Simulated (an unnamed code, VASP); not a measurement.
## Two plane-wave programs on PtS2

```
Pt S
1.0
     3.57652    0.00000    0.00000
    -1.78826    3.09735    0.00000
     0.00000    0.00000    6.49701
Pt S
1 2
Cartesian
  0.0000 0.0000 0.0000
  0.0000 2.0649 1.2276
  1.7883 1.0325 5.2694
```

Alike in both runs: functional PBE; k mesh 12 × 12 × 8; occupations gaussian, width 0.02 eV; no spin polarisation.

The unnamed code relaxed the structure, and its values are those at the end. VASP's run is a single point on that final structure, the one shown.

|  | VASP | unnamed code |
| --- | --- | --- |
| version | VASP 6.6.1 | unnamed code |
| potentials or method | VASP PAW PBE potentials, release 64 (Pt, S) | scalar-relativistic, plane waves, PAW |
| plane-wave cutoff (eV) | 520 | 420 |
| valence electrons in the cell | 22 | 30 |

```csv
,VASP,unnamed code,unnamed code less VASP
gap on the k mesh at the Fermi level (eV),1.50,1.49,-0.004
least direct gap on the mesh (eV),1.57,1.57,-0.005
pressure (GPa),-0.3,0.0,+0.35
rms of the force components (eV/Å),0.017,0.000,-0.0168
```

With one functional, cell and mesh, what is left measures potentials, basis and numerics. VASP's potentials hold 22 valence electrons a cell and the unnamed code's 30, so a difference there can come from the potentials and not from the codes.

Spin-orbit coupling is off throughout.

Run times:

|  | unnamed code | VASP |
| --- | --- | --- |
| wall time | 163 s | not given |
| run on | 1 thread | 1 core |
| processor | Arm Neoverse V2 | AMD EPYC 9R45 (Zen 5) |
| launch command | `dft run input.yaml --threads 1 --pin off --max-ram 2560MiB --backend cpu --events-out ev --progress --plain --runs-dir out` | `mpirun -np 1 vasp_std > vasp.out` |

Each run was timed once on a shared host, so it is rough. The unnamed code's time covers its whole relaxation, of 18 steps. The unnamed code was a development build.
